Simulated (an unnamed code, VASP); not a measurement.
This is a calculation of Cd3Se for VASP 6.6.1.

INCAR

```
  PREC = Accurate
  ENCUT = 520
  EDIFF = 1E-6
  ISMEAR = -1
  SIGMA = 0.05
  LREAL = F
  LASPH = T
  NELM = 100
  ALGO = Normal
  ISIF = 2
  LWAVE = F
  LCHARG = F
  GGA = CA
  NBANDS = 29
```

File KPOINTS:

```
Automatic mesh
0
Gamma
  9 9 9
```

File POSCAR:

```
Cd3Se
1.0
   -2.0678107247      2.0678107247      6.1671823438
    2.0678107247     -2.0678107247      6.1671823438
    2.0678107247      2.0678107247     -6.1671823438
Cd Se
3 1
Direct
    0.5000000000      0.5000000000      0.0000000000
    0.2500000000      0.7500000000      0.5000000000
    0.7500000000      0.2500000000      0.5000000000
    0.0000000000      0.0000000000      0.0000000000
```

Potentials or basis: VASP PAW LDA potentials, release 64 (Cd, Se).

The run is started by

```bash
$ cat potpaw_LDA.64/Cd/POTCAR potpaw_LDA.64/Se/POTCAR > POTCAR
$ mpirun -np 1 vasp_std > vasp.out
```

Q: Set up the same calculation for the unnamed code. Potentials there: all-electron LAPW, scalar-relativistic.

A: As run (the cutoff follows the program's own potentials):

input.yaml

```yaml
crystal:
  lattice:
    - [-2.0678107247, 2.0678107247, 6.1671823438]
    - [2.0678107247, -2.0678107247, 6.1671823438]
    - [2.0678107247, 2.0678107247, -6.1671823438]
  atoms:
    - { symbol: Cd, position: [0.5, 0.5, 0.0] }
    - { symbol: Cd, position: [0.25, 0.75, 0.5] }
    - { symbol: Cd, position: [0.75, 0.25, 0.5] }
    - { symbol: Se, position: [0.0, 0.0, 0.0] }
kpoints:
  mp_grid: { grid: [9, 9, 9] }
scf:
  occupations: { method: fermi_dirac, width: 0.05 }
hamiltonian:
  xc: lda
  pseudopotentials: { kind: all_electron, lapw: { basis_error: 0.002 } }
output:
  forces: true
  stress: true
  eigenvalues: true
```

Potentials or basis: all-electron LAPW, scalar-relativistic.

Run with:

```bash
$ dft run input.yaml --threads 2 --pin off --max-ram 8192MiB --backend cpu --events-out ev --progress --plain --runs-dir out
```

Both were run:

|  | VASP | unnamed code | unnamed code less VASP |
| --- | --- | --- | --- |
| gap on the k mesh at the Fermi level (eV) | none | none | - |
| pressure (GPa) | -6.3 | -6.6 | -0.22 |
| traceless stress, the component that is largest in VASP (GPa) | 2.86 | 3.03 | +0.169 |

LDA's correlation is that of Perdew and Zunger in VASP and of Perdew and Wang (1992) in the unnamed code. A gap of «none» marks a metal or a gap that the smearing closes. The unnamed code ran all-electron here, and VASP with PAW potentials.

Time and hardware:

|  | VASP | unnamed code |
| --- | --- | --- |
| wall time | not given | 12 s |
| run on | 1 core | 2 threads |
| processor | Intel Xeon 8259CL | AMD EPYC 9R45 (Zen 5) |
| launch command | `mpirun -np 1 vasp_std > vasp.out` | `dft run input.yaml --threads 2 --pin off --max-ram 8192MiB --backend cpu --events-out ev --progress --plain --runs-dir out` |

Each time is that of a single run on a host shared with other jobs, which can slow it. A time includes anything else that the run computed. The unnamed code was a development build.
